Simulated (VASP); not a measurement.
# WC (P-6m2) in VASP: further runs

WC is run at these levels: r2SCAN; tasks: single point.

All numbers are computed with VASP 6.6.1; they aren't measurements. Logs are shortened: lines on timing, memory, paths and dates and some standing lists are left out, and cuts for length are marked.

### Step 1. The cell of the first run

It takes space group P-6m2 (No. 187, hexagonal). Conventional cell: a = 2.912 Å, b = 2.912 Å, c = 2.836 Å, α = 90.00°, β = 90.00°, γ = 120.00°. W (site symmetry -6m2) has 6 C at 2.20 Å and 8 W at 2.84 to 2.91 Å within 3.0 Å. C (site symmetry -6m2) has 6 W at 2.20 Å and 8 C at 2.84 to 2.91 Å within 3.0 Å.

### Step 2. Single point, r2SCAN

File POSCAR:

```
WC
1.0
    2.9120958982      0.0000000000      0.0000000000
   -1.4560479491      2.5219490261      0.0000000000
    0.0000000000      0.0000000000      2.8361909727
W C
1 1
Direct
    0.0000000000      0.0000000000      0.0000000000
    0.6666666667      0.3333333333      0.5000000000
```

File INCAR.step1:

```
ALGO = Normal
EDIFF = 1E-4
ENCUT = 520
GGA = PE
ISMEAR = 0
LASPH = True
LCHARG = False
LREAL = False
LWAVE = True
NBANDS = 16
NELM = 100
PREC = Accurate
SIGMA = 0.1
```

File INCAR.step2:

```
ALGO = Normal
EDIFF = 1E-7
ENCUT = 520
ISIF = 2
ISMEAR = 0
ISTART = 1
LASPH = True
LCHARG = False
LMIXTAU = True
LREAL = False
LWAVE = False
METAGGA = R2SCAN
NBANDS = 16
NELM = 100
PREC = Accurate
SIGMA = 0.1
```

File KPOINTS:

```
k-points
0
Gamma
  24 24 18
```

Potentials or basis: VASP PAW PBE potentials, release 64 (W_sv, C).

Launch:

```console
$ cat potpaw_PBE.64/W_sv/POTCAR potpaw_PBE.64/C/POTCAR > POTCAR
$ cp INCAR.step1 INCAR
$ mpirun -np 1 vasp_std > vasp.out
$ cp INCAR.step2 INCAR
$ mpirun -np 1 vasp_std > vasp.out
```

OUTCAR:

```text
EDIFF = 1E-7
   ENCUT = 520
   ISIF = 2
   ISMEAR = 0
   ISTART = 1
   LASPH = True
   LREAL = False
   METAGGA = R2SCAN
   NELM = 100
   PREC = Accurate

 ion  position               nearest neighbor table
   1  0.000  0.000  0.000-   2 2.20   2 2.20   2 2.20   2 2.20   2 2.20   2 2.20
   2  0.667  0.333  0.500-   1 2.20   1 2.20   1 2.20   1 2.20   1 2.20   1 2.20

  LATTYP: Found a hexagonal cell.
 ALAT       =     2.9120958982
 C/A-ratio  =     0.9739346065

  Lattice vectors:

 A1 = (   2.9120958982,   0.0000000000,   0.0000000000)
 A2 = (  -1.4560479491,   2.5219490261,   0.0000000000)
 A3 = (   0.0000000000,   0.0000000000,   2.8361909727)

Analysis of symmetry for initial positions (statically):
=====================================================================
 Subroutine PRICEL returns:
 Original cell was already a primitive cell.

 Routine SETGRP: Setting up the symmetry group for a
 hexagonal supercell.

 Subroutine GETGRP returns: Found 12 space group operations
 (whereof 12 operations were pure point group operations)
 out of a pool of 24 trial point group operations.

The static configuration has the point symmetry D_3h.

Analysis of symmetry for dynamics (positions and initial velocities):
=====================================================================
 Subroutine PRICEL returns:
 Original cell was already a primitive cell.

 Routine SETGRP: Setting up the symmetry group for a
 hexagonal supercell.

 Subroutine GETGRP returns: Found 12 space group operations
 (whereof 12 operations were pure point group operations)
 out of a pool of 24 trial point group operations.

The dynamic configuration has the point symmetry D_3h.

 Subroutine INISYM returns: Found 12 space group operations
 (whereof 12 operations are pure point group operations),
 and found     1 'primitive' translations

----------------------------------------------------------------------------------------

                                     Primitive cell

  volume of cell :      20.8294

  direct lattice vectors                    reciprocal lattice vectors
     2.912095898  0.000000000  0.000000000     0.343395285  0.198259360  0.000000000
    -1.456047949  2.521949026  0.000000000     0.000000000  0.396518720  0.000000000
     0.000000000  0.000000000  2.836190973     0.000000000  0.000000000  0.352585566

  length of vectors
     2.912095898  2.912095898  2.836190973     0.396518720  0.396518720  0.352585566

  position of ions in fractional coordinates (direct lattice)
     0.000000000  0.000000000  0.000000000
     0.666666667  0.333333333  0.500000000

  ion indices of the primitive-cell ions
   primitive index   ion index
                 1           1
                 2           2

----------------------------------------------------------------------------------------

 KPOINTS: k-points

Automatic generation of k-mesh.
 Grid dimensions read from file:
 generate k-points for:   24   24   18

 Generating k-lattice:

  Cartesian coordinates                     Fractional coordinates (reciprocal lattice)
     0.014308137  0.008260807  0.000000000     0.041666667  0.000000000  0.000000000
     0.000000000  0.016521613  0.000000000     0.000000000  0.041666667  0.000000000
     0.000000000  0.000000000  0.019588087     0.000000000  0.000000000  0.055555556

  Length of vectors
     0.016521613  0.016521613  0.019588087

  Shift w.r.t. Gamma in fractional coordinates (k-lattice)
     0.000000000  0.000000000  0.000000000

 Subroutine IBZKPT returns following result:
 ===========================================

 Found    610 irreducible k-points:

 Following reciprocal coordinates:
            Coordinates               Weight
  0.000000  0.000000  0.000000      1.000000
  0.041667  0.000000  0.000000      6.000000
  0.083333  0.000000  0.000000      6.000000
  0.125000  0.000000  0.000000      6.000000
  0.166667 -0.000000  0.000000      6.000000
  0.208333 -0.000000  0.000000      6.000000
[... 16 lines left out ...]
  0.416667  0.041667  0.000000     12.000000
  0.458333  0.041667  0.000000     12.000000
 [... further k-points ...]
   k-points           NKPTS =    610   k-points in BZ     NKDIM =    610   number of bands    NBANDS=     16
   number of dos      NEDOS =    301   number of ions     NIONS =      2
   total plane-waves  NPLWV =  13824
   dimension x,y,z NGX =    24 NGY =   24 NGZ =   24
   dimension x,y,z NGXF=    48 NGYF=   48 NGZF=   48
   ions per type =               1   1
   NGX,Y,Z   is equivalent  to a cutoff of  13.70, 13.70, 14.07 a.u.
   NGXF,Y,Z  is equivalent  to a cutoff of  27.40, 27.40, 28.14 a.u.
 SYSTEM =  unknown system
   PREC   = accura    normal or accurate (medium, high low for compatibility)
   ISTART =      1    job   : 0-new  1-cont  2-samecut
   ICHARG =      0    charge: 1-file 2-atom 10-const
   ISPIN  =      1    spin polarized calculation?
   LNONCOLLINEAR =      F non collinear calculations
   LSORBIT =      F    spin-orbit coupling
   LASPH  =      T    aspherical Exc in radial PAW
   ENCUT  =  520.0 eV  38.22 Ry    6.18 a.u.   5.41  5.41  5.27*2*pi/ulx,y,z
   NELM   =    100;   NELMIN=  2; NELMDL=  0     # of ELM steps
   EDIFF  = 0.1E-06   stopping-criterion for ELM
   LREAL  =      F    real-space projection
   EDIFFG = 0.1E-05   stopping-criterion for IOM
   NSW    =      0    number of steps for IOM
   IBRION =     -1    ionic relax: 0-MD 1-quasi-New 2-CG
   NFREE  =      0    steps in history (QN), initial steepest desc. (CG)
   ISIF   =      2    stress and relaxation
   ISYM   =      2    0-nonsym 1-usesym 2-fastsym
   POTIM  = 0.5000    time-step for ionic-motion
   TEBEG  =    0.0;   TEEND  =   0.0 temperature during run
   PSTRESS=    0.0 pullay stress
   NELECT =      18.0000    total number of electrons
   NUPDOWN=      -1.0000    fix difference up-down
   EMIN   =  10.00;   EMAX   =-10.00  energy-range for DOS
   EFERMI =   0.00;   METHOD = LEGACY
   ISMEAR =     0;   SIGMA  =   0.10  broadening in eV -4-tet -1-fermi 0-gaus
   EFERMI_NEDOS =   21; number of points for ismear=-14 and -15
   IALGO  =     38    algorithm
   IMIX   =      4    mixing-type and parameters
     AMIX     =   0.40;   BMIX     =  1.00
     AMIX_MAG =   1.60;   BMIX_MAG =  1.00
  volume/ion in A,a.u.               =      10.41        70.28
[... 32 lines left out ...]
 Fermi energy:        10.9082035970

 k-point     1 :       0.0000    0.0000    0.0000
  band No.  band energies     occupation
      1     -65.0437      2.00000
      2     -28.3461      2.00000
      3     -28.2474      2.00000
      4     -28.2474      2.00000
      5      -4.3019      2.00000
      6       6.4425      2.00000
[... 8 lines left out ...]
     15      26.1466      0.00000
     16      28.4518      0.00000

 k-point     2 :       0.0417    0.0000    0.0000
  band No.  band energies     occupation
      1     -65.0426      2.00000
      2     -28.3442      2.00000
      3     -28.2627      2.00000
      4     -28.2508      2.00000
      5      -4.2549      2.00000
      6       6.4634      2.00000
[... 8 lines left out ...]
     15      26.0203      0.00000
     16      28.5543      0.00000

 k-point     3 :       0.0833    0.0000    0.0000
  band No.  band energies     occupation
      1     -65.0394      2.00000
      2     -28.3384      2.00000
      3     -28.3074      2.00000
      4     -28.2609      2.00000
      5      -4.1156      2.00000
      6       6.4937      2.00000
[... 8 lines left out ...]
     15      25.7655      0.00000
     16      28.8548      0.00000

 k-point     4 :       0.1250    0.0000    0.0000
  band No.  band energies     occupation
      1     -65.0344      2.00000
      2     -28.3778      2.00000
      3     -28.3293      2.00000
      4     -28.2768      2.00000
      5      -3.8906      2.00000
      6       6.3861      2.00000
[... 8 lines left out ...]
     15      25.5427      0.00000
     16      29.3337      0.00000

 k-point     5 :       0.1667   -0.0000    0.0000
  band No.  band energies     occupation
      1     -65.0278      2.00000
      2     -28.4687      2.00000
      3     -28.3173      2.00000
      4     -28.2976      2.00000
      5      -3.5897      2.00000
      6       6.0489      2.00000
[... 8 lines left out ...]
     15      25.4390      0.00000
     16      29.9611      0.00000

 k-point     6 :       0.2083   -0.0000    0.0000
  band No.  band energies     occupation
      1     -65.0201      2.00000
      2     -28.5730      2.00000
      3     -28.3216      2.00000
      4     -28.3034      2.00000
      5      -3.2267      2.00000
      6       5.6168      2.00000
[... 8 lines left out ...]
     15      25.5179      0.00000
     16      30.3191      0.00000

 k-point     7 :       0.2500    0.0000    0.0000
  band No.  band energies     occupation
      1     -65.0118      2.00000
      2     -28.6833      2.00000
      3     -28.3473      2.00000
      4     -28.2884      2.00000
      5      -2.8183      2.00000
      6       5.1722      2.00000
[... 8 lines left out ...]
     15      25.8305      0.00000
     16      30.1043      0.00000

 k-point     8 :       0.2917    0.0000    0.0000
  band No.  band energies     occupation
      1     -65.0035      2.00000
      2     -28.7919      2.00000
      3     -28.3728      2.00000
      4     -28.2734      2.00000
      5      -2.3849      2.00000
      6       4.7511      2.00000
[... 8 lines left out ...]
     15      26.3518      0.00000
     16      29.2126      0.00000

 k-point     9 :       0.3333    0.0000    0.0000
  band No.  band energies     occupation
      1     -64.9958      2.00000
      2     -28.8917      2.00000
      3     -28.3965      2.00000
      4     -28.2593      2.00000
      5      -1.9516      2.00000
      6       4.3739      2.00000
[... 8 lines left out ...]
     15      26.7499      0.00000
     16      28.4280      0.00000
[... 172 lines left out ...]
 k-point    19 :       0.2500    0.0417    0.0000
  band No.  band energies     occupation
      1     -65.0071      2.00000
      2     -28.7403      2.00000
      3     -28.3666      2.00000
      4     -28.2799      2.00000
      5      -2.5749      2.00000
      6       4.9449      2.00000
[... 8 lines left out ...]
     15      26.0910      0.00000
     16      29.6508      0.00000

 k-point    20 :       0.2917    0.0417    0.0000
  band No.  band energies     occupation
      1     -64.9992      2.00000
      2     -28.8435      2.00000
      3     -28.3923      2.00000
      4     -28.2654      2.00000
      5      -2.1393      2.00000
      6       4.5510      2.00000
[... 8 lines left out ...]
     15      26.6384      0.00000
     16      28.7220      0.00000

 k-point    21 :       0.3333    0.0417    0.0000
  band No.  band energies     occupation
      1     -64.9920      2.00000
      2     -28.9347      2.00000
      3     -28.4153      2.00000
      4     -28.2523      2.00000
      5      -1.7179      2.00000
      6       4.2074      2.00000
[... 8 lines left out ...]
     15      26.6493      0.00000
     16      28.3857      0.00000

 k-point    22 :       0.3750    0.0417    0.0000
  band No.  band energies     occupation
      1     -64.9861      2.00000
      2     -29.0084      2.00000
      3     -28.4340      2.00000
      4     -28.2416      2.00000
      5      -1.3447      2.00000
      6       3.9277      2.00000
[... 8 lines left out ...]
     15      25.8623      0.00000
     16      28.9621      0.00000

 k-point    23 :       0.4167    0.0417    0.0000
  band No.  band energies     occupation
      1     -64.9820      2.00000
      2     -29.0601      2.00000
      3     -28.4471      2.00000
      4     -28.2340      2.00000
      5      -1.0596      2.00000
      6       3.7262      2.00000
[... 8 lines left out ...]
     15      25.1199      0.00000
     16      29.6023      0.00000

 k-point    24 :       0.4583    0.0417    0.0000
  band No.  band energies     occupation
      1     -64.9798      2.00000
      2     -29.0867      2.00000
      3     -28.4539      2.00000
      4     -28.2301      2.00000
      5      -0.9033      2.00000
      6       3.6192      2.00000
[... 8 lines left out ...]
     15      24.7068      0.00000
     16      29.9816      0.00000

 [... further k-points ...]
[... 5 lines left out ...]
  --------------------------------------------------------------------------------------
  -------------------------------------------------------------------------------------
  Total        0.2464274      0.2464274      0.2571959      0.0000000     -0.0000000      0.0000000
  in kB       18.9549252     18.9549252     19.7832283      0.0000000     -0.0000000      0.0000000
  external PRESSURE =      19.2310262 kB  Pullay stress =       0.0000000 kB

 VOLUME and BASIS-vectors are now :
 -----------------------------------------------------------------------------
  energy-cutoff  :      520.00
  volume of cell :       20.83
      direct lattice vectors                 reciprocal lattice vectors
     2.912095898  0.000000000  0.000000000     0.343395285  0.198259360  0.000000000
    -1.456047949  2.521949026  0.000000000     0.000000000  0.396518720  0.000000000
     0.000000000  0.000000000  2.836190973     0.000000000  0.000000000  0.352585566

 POSITION                                       TOTAL-FORCE (eV/Angst)
 -----------------------------------------------------------------------------------
      0.00000      0.00000      0.00000         0.000000      0.000000      0.000000
      1.45605      0.84065      1.41810        -0.000000     -0.000000      0.000000
 -----------------------------------------------------------------------------------
    total drift:                               -0.000000      0.000000      0.000000

  FREE ENERGIE OF THE ION-ELECTRON SYSTEM (eV)
  ---------------------------------------------------
  free  energy   TOTEN  =       -61.6130700905 eV

  energy  without entropy=      -61.6116528909  energy(sigma->0) =      -61.61236149
```

Wall time 6.1 min (1 thread of AMD EPYC 9R45 (Zen 5), shared host); peak memory 0.29 GiB.

Results:

```
Free energy            : -61.6131 eV
Pressure               : 1.9 GPa
Band gap on the k mesh : zero (bands 9 and 10 overlap by 1.34 eV)
```

Levels at points of the mesh, in eV from the Fermi level:
```csv
k point,band 7,band 8,band 9,band 10,band 11,band 12
"(0.00, 0.00, 0.00)",-3.48,-3.48,0.12,3.41,3.41,5.95
"(0.50, 0.00, 0.00)",-3.72,-3.68,-0.51,2.49,4.71,5.07
"(0.00, 0.00, 0.50)",-2.10,-2.10,-0.57,-0.57,3.84,4.83
"(0.50, 0.00, 0.50)",-4.48,-4.36,0.22,4.58,5.47,6.95
```

Caveat: the PAW data sets were made with another functional, which shifts forces and pressure a little; spin-orbit coupling is left out, which moves the levels of the heavy elements.

### Step 3. Single point, r2SCAN (uniaxial strain along c: -1.5 %, then relaxed in part)

File POSCAR:

```
WC
1.0
    2.9205510693      0.0000000000      0.0000000000
   -1.4602755346      2.5292714190      0.0000000000
    0.0000000000      0.0000000000      2.7936481081
W C
1 1
Direct
    0.0000000001     -0.0000000001      0.0000000000
    0.6666666665      0.3333333335      0.5000000000
```

File INCAR.step1:

```
  PREC = Accurate
  ENCUT = 520
  ISMEAR = 0
  SIGMA = 0.1
  LREAL = F
  LASPH = T
  NELM = 100
  NBANDS = 16
  GGA = PE
  ALGO = Normal
  EDIFF = 1E-4
  LWAVE = T
  LCHARG = F
```

File INCAR.step2:

```
  PREC = Accurate
  ENCUT = 520
  EDIFF = 1E-6
  ISMEAR = 0
  SIGMA = 0.1
  LREAL = F
  LASPH = T
  NELM = 100
  ALGO = Normal
  ISIF = 2
  LWAVE = F
  LCHARG = F
  METAGGA = R2SCAN
  LMIXTAU = T
  NBANDS = 16
  ISTART = 1
```

File KPOINTS:

```
regular mesh
0
Gamma
  24 24 18
```

Potentials or basis: VASP PAW PBE potentials, release 64 (W_sv, C).

Launch:

```console
$ cat potpaw_PBE.64/W_sv/POTCAR potpaw_PBE.64/C/POTCAR > POTCAR
$ cp INCAR.step1 INCAR
$ mpirun -np 1 vasp_std > vasp.out
$ cp INCAR.step2 INCAR
$ mpirun -np 1 vasp_std > vasp.out
```

Wall time 13 min (1 thread of Oxide Virtual Turin-like, shared host); peak memory 0.28 GiB.

The run converged. Its results:

| Item | Value |
| --- | --- |
| Free energy | -61.5965 eV |
| Pressure | 6.7 GPa |
| Band gap on the k mesh | zero (bands 9 and 10 overlap by 1.50 eV) |

Stress tensor (GPa, compression positive):
```
 1.85  0.00  0.00
 0.00  1.85  0.00
 0.00  0.00 16.45
```

Levels at points of the mesh, in eV from the Fermi level:
| k point | band 6 | band 7 | band 8 | band 9 | band 10 | band 11 | band 12 | band 13 |
| --- | --- | --- | --- | --- | --- | --- | --- | --- |
| (0.00, 0.00, 0.00) | -4.53 | -3.67 | -3.67 | 0.30 | 3.48 | 3.48 | 6.07 | 6.07 |
| (0.50, 0.00, 0.00) | -7.42 | -3.75 | -3.56 | -0.67 | 2.59 | 4.64 | 4.92 | 7.42 |
| (0.00, 0.00, 0.50) | -9.03 | -2.33 | -2.33 | -0.58 | -0.58 | 4.19 | 4.74 | 4.74 |
| (0.50, 0.00, 0.50) | -6.77 | -4.69 | -4.35 | 0.26 | 4.52 | 5.64 | 7.02 | 9.71 |

Caveat: the cell differs from its parent crystal (uniaxial strain along c: -1.5 %, then relaxed in part); the stress differs along the axes, from 2 to 16 GPa; the PAW data sets were made with another functional, which shifts forces and pressure a little; spin-orbit coupling is left out, which moves the levels of the heavy elements.

### Step 4. Single point, r2SCAN (uniaxial strain along c: -1.5 %)

File POSCAR:

```
WC
1.0
    2.9230162579      0.0000000000      0.0000000000
   -1.4615081289      2.5314063350      0.0000000000
    0.0000000000      0.0000000000      2.7936481081
W C
1 1
Direct
    0.0000000000      0.0000000000      0.0000000000
    0.6666666667      0.3333333333      0.5000000000
```

File INCAR.step1:

```
SYSTEM = WC
ALGO = Normal
EDIFF = 1E-4
ENCUT = 520
GGA = PE
ISMEAR = 0
LASPH = .True.
LCHARG = .False.
LREAL = .False.
LWAVE = .True.
NBANDS = 16
NELM = 60
PREC = Accurate
SIGMA = 0.1
```

File INCAR.step2:

```
SYSTEM = WC
ALGO = Normal
EDIFF = 1E-6
ENCUT = 520
ISIF = 2
ISMEAR = 0
ISTART = 1
LASPH = .True.
LCHARG = .False.
LMIXTAU = .True.
LREAL = .False.
LWAVE = .False.
METAGGA = R2SCAN
NBANDS = 16
NELM = 60
PREC = Accurate
SIGMA = 0.1
```

File KPOINTS:

```
k-points
0
Gamma
  24 24 18
  0 0 0
```

Launch:

```console
$ cat potpaw_PBE.64/W_sv/POTCAR potpaw_PBE.64/C/POTCAR > POTCAR
$ cp INCAR.step1 INCAR
$ mpirun -np 1 vasp_std > vasp.out
$ cp INCAR.step2 INCAR
$ mpirun -np 1 vasp_std > vasp.out
```

It took 13 min on 1 thread of Oxide Virtual Turin-like, shared host; peak memory 0.28 GiB.

The run converged. Its results:

```
Free energy            : -61.5969 eV
Pressure               : 6.0 GPa
Band gap on the k mesh : zero (bands 9 and 10 overlap by 1.50 eV)
```

Stress tensor (GPa, compression positive):
```
 1.01  0.00  0.00
 0.00  1.01  0.00
 0.00  0.00 16.11
```

Levels at points of the mesh, in eV from the Fermi level:
```tsv
k point	band 6	band 7	band 8	band 9	band 10	band 11	band 12	band 13
(0.00, 0.00, 0.00)	-4.52	-3.67	-3.67	0.31	3.47	3.47	6.06	6.06
(0.50, 0.00, 0.00)	-7.41	-3.74	-3.54	-0.67	2.59	4.62	4.90	7.41
(0.00, 0.00, 0.50)	-9.02	-2.33	-2.33	-0.57	-0.57	4.20	4.73	4.73
(0.50, 0.00, 0.50)	-6.76	-4.69	-4.34	0.26	4.50	5.63	7.01	9.70
```

Caveat: the cell differs from its parent crystal (uniaxial strain along c: -1.5 %); the stress differs along the axes, from 1 to 16 GPa; the PAW data sets were made with another functional, which shifts forces and pressure a little; spin-orbit coupling is left out, which moves the levels of the heavy elements.

### Step 5. Summary

```tsv
cell	gap on the mesh (eV)	pressure (GPa)
a = 2.912, b = 2.912, c = 2.836 Å, angles 90.0, 90.0, 120.0°, 2 atoms	none	1.9
a = 2.921, b = 2.921, c = 2.794 Å, angles 90.0, 90.0, 120.0°, 2 atoms	none	6.7
a = 2.923, b = 2.923, c = 2.794 Å, angles 90.0, 90.0, 120.0°, 2 atoms	none	6.0
```

Alike in all rows: task single point; level r2SCAN; potentials or basis VASP PAW PBE potentials, release 64 (W_sv, C); no spin polarisation; k mesh 24 × 24 × 18; cutoff (eV) 520; smearing gaussian 0.1 eV.

Caveats: the PAW data sets were made with another functional, which shifts forces and pressure a little; spin-orbit coupling is left out, which moves the levels of the heavy elements; the stress differs along the axes, from 2 to 16 GPa (at least some runs); the stress differs along the axes, from 1 to 16 GPa (at least some runs).

Absolute energies hang on the potentials; compare differences alone.
